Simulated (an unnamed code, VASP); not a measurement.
# One calculation of ScB2Sb3, two programs

File INCAR:

```
SYSTEM = ScB2Sb3
ALGO = Normal ; EDIFF = 1E-7
ENCUT = 520 ; GGA = PE
ISIF = 2 ; ISMEAR = 0
LASPH = .True. ; LCHARG = .False.
LREAL = .False. ; LWAVE = .False.
NBANDS = 25 ; NELM = 60
PREC = Accurate ; SIGMA = 0.1
```

Contents of KPOINTS:

```
k-points
0
Gamma
  4 4 6
  0 0 0
```

POSCAR

```
ScB2Sb3
1.0
    3.2657198000     -4.9799724600      0.0000000000
    3.2657198000      4.9799724600      0.0000000000
    0.0000000000      0.0000000000      3.2506871100
Sc B Sb
1 2 3
Direct
    0.5000000000      0.5000000000      0.0000000000
    0.2156325000      0.7843675000      0.0000000000
    0.7843675000      0.2156325000      0.0000000000
    0.0000000000      0.0000000000      0.0000000000
    0.5000000000      0.0000000000      0.5000000000
    0.0000000000      0.5000000000      0.5000000000
```

Input for the unnamed code:

```yaml
crystal:
  lattice:
    - [3.2657198, -4.97997246, 0.0]
    - [3.2657198, 4.97997246, 0.0]
    - [0.0, 0.0, 3.25068711]
  atoms:
    - { symbol: Sc, position: [0.5, 0.5, 0.0] }
    - { symbol: B, position: [0.2156325, 0.7843675, 0.0] }
    - { symbol: B, position: [0.7843675, 0.2156325, 0.0] }
    - { symbol: Sb, position: [0.0, 0.0, 0.0] }
    - { symbol: Sb, position: [0.5, 0.0, 0.5] }
    - { symbol: Sb, position: [0.0, 0.5, 0.5] }
basis:
  ecutwfc: 420
kpoints:
  mp_grid: { grid: [4, 4, 6] }
hamiltonian:
  xc: pbe
scf:
  occupations: { method: gaussian, width: 0.1 }
  lower_state_search: "off"
output:
  forces: true
  stress: true
  eigenvalues: true
```

Change from the starting cell: species swapped into the NaH2Pd3 type (Cmmm, No. 65).

Alike in both runs: task single point; functional PBE; k mesh 4 × 4 × 6; occupations gaussian, width 0.1 eV; no spin polarisation.

```csv
,VASP,unnamed code
version,VASP 6.6.1,unnamed code
potentials or method,"VASP PAW PBE potentials, release 64 (Sc_sv, B, Sb)","scalar-relativistic, plane waves, PAW"
plane-wave cutoff (eV),520,420
valence electrons in the cell,32,62
```

```csv
,VASP,unnamed code,unnamed code less VASP
gap on the k mesh at the Fermi level (eV),none,none,-
pressure (GPa),13.5,13.1,-0.40
"traceless stress, the component that is largest in VASP (GPa)",-2.50,-2.47,+0.029
rms of the force components (eV/Å),0.576,0.554,-0.0223
```

Atom by atom the forces differ by 0.022 eV/Å (rms over components). A gap of «none» marks a metal or a gap that the smearing closes. VASP's potentials hold 32 valence electrons a cell and the unnamed code's 62, so a difference there can come from the potentials and not from the codes.

Spin-orbit coupling is off throughout.

Cost of the runs:

|  | unnamed code | VASP |
| --- | --- | --- |
| wall time | 5.3 s | not given |
| run on | 1 thread | 1 core |
| processor | Intel Xeon at 2.7 GHz | virtual AMD Turin |
| launch command | `dft run input.yaml --threads 1 --pin off --max-ram 2560MiB --backend cpu --events-out ev --progress --plain --runs-dir out` | `mpirun -np 1 vasp_std > vasp.out` |

Each run was timed once on a shared host, so it is rough. A run may also have computed things that aren't shown. The unnamed code was a development build. These times show the scale of the cost.
